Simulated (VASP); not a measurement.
Here is a VASP 6.6.1 calculation.

Contents of INCAR:

```
ALGO = Normal
EDIFF = 1E-7
ENCUT = 520
GGA = PS
ISIF = 2
ISMEAR = 0
LASPH = T
LCHARG = T
LELF = T
LREAL = F
LVHAR = T
LWAVE = F
NBANDS = 21
NELM = 80
PREC = Accurate
SIGMA = 0.15
```

KPOINTS

```
k-points
0
Gamma
  14 14 14
```

Contents of POSCAR:

```
Ge
1.0
    0.0000000000      2.9702085000      2.8287700000
    2.6873315000      0.0000000000      2.8287700000
    2.6873315000      2.9702085000      0.0000000000
Ge
2
Direct
    0.5000000000      0.5000000000      0.5000000000
    0.7500000000      0.7500000000      0.7500000000
```

Potentials or basis: VASP PAW PBE potentials, release 64 (Ge_d).

The run is started by

```console
$ cat potpaw_PBE.64/Ge_d/POTCAR > POTCAR
$ mpirun -np 1 vasp_std > vasp.out
```

**Question.** What does it give for the pressure?

**Answer.** 0.7 GPa.

**Question.** Predict the band gap on the k mesh.

**Answer.** Zero (bands 14 and 15 overlap by 0.12 eV).

Stress tensor (GPa, compression positive):
```
 3.88  0.00  0.00
 0.00 -3.00  0.00
 0.00  0.00  1.32
```

Caveat: the cell differs from its parent crystal (strain -0.0500 x Voigt [1, -1, 0, 0, 0, 0]); the stress differs along the axes, from -3 to 4 GPa; semilocal functionals underestimate gaps, and a narrow one can read as zero; the PAW data sets were made with another functional, which shifts forces and pressure a little.

The PBEsol single point behind this (2 atoms in its input) took 5.1 min of wall time on one MPI rank of Intel Xeon Platinum 8259CL (Skylake/Cascade Lake). The host was shared, so the time is rough.
